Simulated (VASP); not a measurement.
# Y (Fm-3m) in VASP: elastic constants with LDA

Aim: the elastic constants of Y with LDA.

Everything below comes from runs of VASP 6.6.1. Logs are shortened: lines on timing, memory, paths and dates and some standing lists are left out, and cuts for length are marked.

### Step 1. The cell of the first run

It takes space group Fm-3m (No. 225, cubic). The conventional cell has a = 5.104 Å, b = 5.104 Å, c = 5.104 Å, α = 90.00°, β = 90.00°, γ = 90.00°. Within 4.7 Å of Y (site symmetry m-3m) lie 12 Y at 3.61 Å.

This isn't the form of Y at room conditions, which is hcp.

### Step 2. Elastic constants, LDA, collinear spin

INCAR

```
SYSTEM = Y
PREC     = Accurate       ! precision mode
ENCUT    = 600            ! plane-wave cutoff, eV
EDIFF    = 1E-8           ! SCF threshold, eV
ISMEAR   = 0              ! smearing method
SIGMA    = 0.01           ! smearing width, eV
LREAL    = .FALSE.        ! projectors in reciprocal space
LASPH    = .TRUE.         ! aspherical terms in the spheres
NELM     = 150            ! most SCF steps
ALGO     = Normal         ! electronic algorithm
ISIF     = 3              ! what is computed and relaxed
LWAVE    = .FALSE.        ! write WAVECAR
LCHARG   = .FALSE.        ! write CHGCAR
ISPIN    = 2              ! spin polarisation
MAGMOM   = 0.5            ! initial moments
LORBIT   = 11             ! projections on sites
LMAXMIX  = 4              ! l up to which the mixer works
GGA      = CA             ! functional
IBRION   = 6              ! ionic algorithm
NFREE    = 2            
POTIM    = 0.015          ! step
NSW      = 1              ! ionic steps
```

KPOINTS

```
Automatic mesh
0
G
  6 6 6
  0 0 0
```

POSCAR

```
Y
1.0
    0.0000000000      2.5519910612      2.5519910612
    2.5519910612      0.0000000000      2.5519910612
    2.5519910612      2.5519910612      0.0000000000
Y
1
Direct
    0.0000000000      0.0000000000      0.0000000000
```

Potentials or basis: VASP PAW LDA potentials, release 64 (Y_sv).

Command:

```bash
$ cat potpaw_LDA.64/Y_sv/POTCAR > POTCAR
$ mpirun -np 1 vasp_std > vasp.out
```

OUTCAR:

```text
SYSTEM = Y
   PREC = Accurate
   ENCUT = 600
   EDIFF = 1E-8
   ISMEAR = 0
   LREAL = .FALSE.
   LASPH = .TRUE.
   NELM = 150
   ISIF = 3
   ISPIN = 2
   LORBIT = 11
   GGA = CA
   IBRION = 6
   NFREE = 2
   POTIM = 0.015
   NSW = 1

 ion  position               nearest neighbor table
   1  0.000  0.000  0.000-

  LATTYP: Found a face centered cubic cell.
 ALAT       =     5.1039821224

  Lattice vectors:

 A1 = (   0.0000000000,   2.5519910612,   2.5519910612)
 A2 = (   2.5519910612,   0.0000000000,   2.5519910612)
 A3 = (   2.5519910612,   2.5519910612,   0.0000000000)

Analysis of symmetry for initial positions (statically):
=====================================================================
 Subroutine PRICEL returns:
 Original cell was already a primitive cell.

 Routine SETGRP: Setting up the symmetry group for a
 face centered cubic supercell.

 Subroutine GETGRP returns: Found 48 space group operations
 (whereof 48 operations were pure point group operations)
 out of a pool of 48 trial point group operations.

The static configuration has the point symmetry O_h .

Analysis of symmetry for dynamics (positions and initial velocities):
=====================================================================
 Subroutine PRICEL returns:
 Original cell was already a primitive cell.

 Routine SETGRP: Setting up the symmetry group for a
 face centered cubic supercell.

 Subroutine GETGRP returns: Found 48 space group operations
 (whereof 48 operations were pure point group operations)
 out of a pool of 48 trial point group operations.

The dynamic configuration has the point symmetry O_h .

Analysis of structural, dynamic, and magnetic symmetry:
=====================================================================
 Subroutine PRICEL returns:
 Original cell was already a primitive cell.

 Routine SETGRP: Setting up the symmetry group for a
 face centered cubic supercell.

 Subroutine GETGRP returns: Found 48 space group operations
 (whereof 48 operations were pure point group operations)
 out of a pool of 48 trial point group operations.

The overall configuration has the point symmetry O_h .

 Subroutine INISYM returns: Found 48 space group operations
 (whereof 48 operations are pure point group operations),
 and found     1 'primitive' translations

----------------------------------------------------------------------------------------

                                     Primitive cell

  volume of cell :      33.2405

  direct lattice vectors                    reciprocal lattice vectors
     0.000000000  2.551991061  2.551991061    -0.195925451  0.195925451  0.195925451
     2.551991061  0.000000000  2.551991061     0.195925451 -0.195925451  0.195925451
     2.551991061  2.551991061  0.000000000     0.195925451  0.195925451 -0.195925451

  length of vectors
     3.609060370  3.609060370  3.609060370     0.339352836  0.339352836  0.339352836

  position of ions in fractional coordinates (direct lattice)
     0.000000000  0.000000000  0.000000000

  ion indices of the primitive-cell ions
   primitive index   ion index
                 1           1

----------------------------------------------------------------------------------------

 KPOINTS: Automatic mesh

Automatic generation of k-mesh.
 Grid dimensions read from file:
 generate k-points for:    6    6    6

 Generating k-lattice:

  Cartesian coordinates                     Fractional coordinates (reciprocal lattice)
    -0.032654242  0.032654242  0.032654242     0.166666667  0.000000000  0.000000000
     0.032654242 -0.032654242  0.032654242     0.000000000  0.166666667  0.000000000
     0.032654242  0.032654242 -0.032654242     0.000000000  0.000000000  0.166666667

  Length of vectors
     0.056558806  0.056558806  0.056558806

  Shift w.r.t. Gamma in fractional coordinates (k-lattice)
     0.000000000  0.000000000  0.000000000

 Subroutine IBZKPT returns following result:
 ===========================================

 Found     16 irreducible k-points:

 Following reciprocal coordinates:
            Coordinates               Weight
  0.000000  0.000000  0.000000      1.000000
  0.166667  0.000000  0.000000      8.000000
[... 57 lines left out ...]
   GGA     = CA    functional components
   LHFCALC =     F    Hartree Fock is set to
   AEXX    =    0.0000 exact exchange contribution
   IVDW    =     0    specifies the selected vdW correction
   LEPSILON=     F    determine dielectric tensor
   LRPA    =     F    only Hartree local field effects (RPA)
 finite differences with symmetry
 spin polarized calculation
 Gauss-broadening in eV      SIGMA  =   0.01
  energy-cutoff  :      600.00
  volume of cell :       33.24
 maximum number of plane-waves:      1125
 NGX is ok and might be reduce to    30
   NGX = 15   NGY = 15   NGZ = 15

--------------------------------------- Ionic step        1  -------------------------------------------

 number of electron      11.0000000 magnetization       0.0277270

 Free energy of the ion-electron system (eV)
  ---------------------------------------------------
  ext. energy  EPLUGINS =         0.00000000
  ---------------------------------------------------
  free energy    TOTEN  =        -6.88423459 eV

  energy without entropy =       -6.88398448  energy(sigma->0) =       -6.88410954

------------------------ aborting loop because EDIFF is reached ----------------------------------------

  FORCE on cell =-STRESS in cart. coord.  units (eV):
  Direction    XX          YY          ZZ          XY          YZ          ZX
  --------------------------------------------------------------------------------------
  -------------------------------------------------------------------------------------
  Total       -1.0066946     -1.0066946     -1.0066946     -0.0000000     -0.0000000      0.0000000
  in kB      -48.5222464    -48.5222464    -48.5222464     -0.0000000     -0.0000000      0.0000000
  external PRESSURE =     -48.5222464 kB  Pullay stress =       0.0000000 kB
[... 86 lines left out ...]
  FREE ENERGIE OF THE ION-ELECTRON SYSTEM (eV)
  ---------------------------------------------------
  free  energy   TOTEN  =        -6.8980753690 eV

  energy  without entropy=       -6.8979038520  energy(sigma->0) =       -6.89798961

[... ionic steps 4 to 12 ...]

--------------------------------------- Ionic step       13  -------------------------------------------

 number of electron      11.0000000 magnetization       0.0180169

------------------------ aborting loop because EDIFF is reached ----------------------------------------
[... 65 lines left out ...]
--------------------------------------- Ionic step       15  -------------------------------------------

 number of electron      11.0000000 magnetization       0.0277381

 Free energy of the ion-electron system (eV)
  ---------------------------------------------------
  ext. energy  EPLUGINS =         0.00000000
  ---------------------------------------------------
  free energy    TOTEN  =        -6.88423452 eV

  energy without entropy =       -6.88398441  energy(sigma->0) =       -6.88410946

 E-fermi :   2.8698     XC(G=0):  -9.5881

 val. band max:        2.7867952972   @ k =   0.5000   0.3333   0.1667
 cond. band min:       2.8746036892   @ k =   0.5000   0.1667   0.0000
 fundamental gap:      0.0878083920
 Fermi energy:         2.8698303562

 spin component 1

 k-point     1 :       0.0000    0.0000    0.0000
  band No.  band energies     occupation
      1     -39.6614      1.00000
      2     -19.4938      1.00000
      3     -19.4938      1.00000
      4     -19.4938      1.00000
      5      -1.8987      1.00000
      6       4.5322      0.00000
      7       4.5322      0.00000
      8       4.5322      0.00000
      9       6.4684      0.00000
[... 169 lines left out ...]
 k-point    16 :      -0.3333    0.5000    0.1667
  band No.  band energies     occupation
      1     -39.5800      1.00000
      2     -19.9234      1.00000
      3     -19.7672      1.00000
      4     -19.6927      1.00000
      5       1.7660      1.00000
      6       2.4746      1.00000
      7       3.7987      0.00000
      8       5.9564      0.00000
      9       8.3202      0.00000
 Fermi energy:         2.8698303562

 spin component 2

 k-point     1 :       0.0000    0.0000    0.0000
  band No.  band energies     occupation
      1     -39.6562      1.00000
      2     -19.4881      1.00000
      3     -19.4881      1.00000
      4     -19.4881      1.00000
      5      -1.8782      1.00000
      6       4.5427      0.00000
      7       4.5427      0.00000
      8       4.5427      0.00000
      9       6.4798      0.00000
[... 206 lines left out ...]
  FREE ENERGIE OF THE ION-ELECTRON SYSTEM (eV)
  ---------------------------------------------------
  free  energy   TOTEN  =        -6.8842345163 eV

  energy  without entropy=       -6.8839844069  energy(sigma->0) =       -6.88410946

 INTERNAL STRAIN TENSORS FROM STRAINED CELLS
 ============================================

 INTERNAL STRAIN TENSOR FOR ION    1 for displacements in x,y,z  (eV/Angst):
          X           Y           Z          XY          YZ          ZX
  --------------------------------------------------------------------------------
  x     0.00000     0.00000     0.00000    -0.00000    -0.00000     0.00000
  y     0.00000     0.00000     0.00000     0.00000     0.00000     0.00000
  z    -0.00000    -0.00000     0.00000     0.00000    -0.00000     0.00000

 INTERNAL STRAIN TENSORS FROM DISPLACED ATOMS
 ============================================

 INTERNAL STRAIN TENSOR FOR ION    1 for displacements in x,y,z  (eV/Angst):
          X           Y           Z          XY          YZ          ZX
  --------------------------------------------------------------------------------
  x     0.00000     0.00000     0.00000     0.00000     0.00000     0.00000
  y     0.00000     0.00000     0.00000     0.00000     0.00000     0.00000
  z     0.00000     0.00000     0.00000     0.00000     0.00000     0.00000

 Eigenvectors and eigenvalues of the dynamical matrix
 ----------------------------------------------------

   1 f  =    0.000000 THz     0.000000 2PiTHz    0.000000 cm-1     0.000000 meV
             X         Y         Z           dx          dy          dz
      0.000000  0.000000  0.000000     0.506650   -0.848696    0.151728

   2 f  =    0.000000 THz     0.000000 2PiTHz    0.000000 cm-1     0.000000 meV
             X         Y         Z           dx          dy          dz
      0.000000  0.000000  0.000000    -0.596345   -0.217881    0.772593

   3 f  =    0.000000 THz     0.000000 2PiTHz    0.000000 cm-1     0.000000 meV
             X         Y         Z           dx          dy          dz
      0.000000  0.000000  0.000000    -0.622638   -0.481916   -0.616505

--------------------------------------------------------------------------------------------------------

 ELASTIC MODULI CONTR FROM IONIC RELAXATION (kBar)
 Direction    XX          YY          ZZ          XY          YZ          ZX
 --------------------------------------------------------------------------------
 XX           0.0000      0.0000      0.0000      0.0000      0.0000      0.0000
 YY           0.0000      0.0000      0.0000      0.0000      0.0000      0.0000
 ZZ           0.0000      0.0000      0.0000      0.0000      0.0000      0.0000
 XY           0.0000      0.0000      0.0000      0.0000      0.0000      0.0000
 YZ           0.0000      0.0000      0.0000      0.0000      0.0000      0.0000
 ZX           0.0000      0.0000      0.0000      0.0000      0.0000      0.0000
 --------------------------------------------------------------------------------

 TOTAL ELASTIC MODULI (kBar)
 Direction    XX          YY          ZZ          XY          YZ          ZX
 --------------------------------------------------------------------------------
 XX         588.4606    236.6645    236.6645      0.0000      0.0000      0.0000
 YY         236.6645    588.4606    236.6645     -0.0000      0.0000     -0.0000
 ZZ         236.6645    236.6645    588.4606      0.0000     -0.0000     -0.0000
 XY           0.0000     -0.0000      0.0000    185.2248      0.0000      0.0000
 YZ           0.0000      0.0000     -0.0000      0.0000    185.2248      0.0000
 ZX           0.0000     -0.0000     -0.0000      0.0000      0.0000    185.2248
 --------------------------------------------------------------------------------

 total charge

# of ion       s       p       d       f       tot
--------------------------------------------------
    1        2.288   6.188   0.961   0.006   9.443

 magnetization (x)

# of ion       s       p       d       f       tot
--------------------------------------------------
    1       -0.000   0.009   0.007   0.000   0.016
```

It took 15 min on 1 thread of Oxide Virtual Turin-like, shared host; peak memory 0.19 GiB.

What came out:

| Item | Value |
| --- | --- |
| Net moment | 0.03 μB per cell |
| Valence electrons inside the program's atomic spheres | Y 9.44 |
| Elastic constants C11, C12, C44 | 54, 19, 19 GPa |
| Voigt bulk modulus | 31 GPa |

Elastic tensor in Voigt notation (GPa, in the Cartesian axes of the cell as first typed):
```
54 19 19  0  0  0
19 54 19  0  0  0
19 19 54  0  0  0
 0  0  0 19  0  0
 0  0  0  0 19  0
 0  0  0  0  0 19
```

Clamped-ion elastic tensor (GPa):
```
54 19 19  0  0  0
19 54 19  0  0  0
19 19 54  0  0  0
 0  0  0 19  0  0
 0  0  0  0 19  0
 0  0  0  0  0 19
```

On the elastic constants: the cell is under a tension of 4.9 GPa (a pressure of −4.9 GPa), the mean of the first three numbers on the first "in kB" line of OUTCAR. With IBRION = 6, VASP's tables follow a convention in which the nine constants of the upper-left block (C11, C12, …, C33) lack the cell's pressure, while stability, moduli and sound speeds follow from the slopes of stress against strain, which include it. So 4.9 GPa was taken from those nine, and the others, such as C44, are unchanged. That makes C11 54 GPa in place of 59, and the Voigt bulk modulus 31 GPa in place of 35. The table in the OUTCAR excerpt is as VASP printed it.

Caveat: the cell is under stress, which shifts elastic constants.
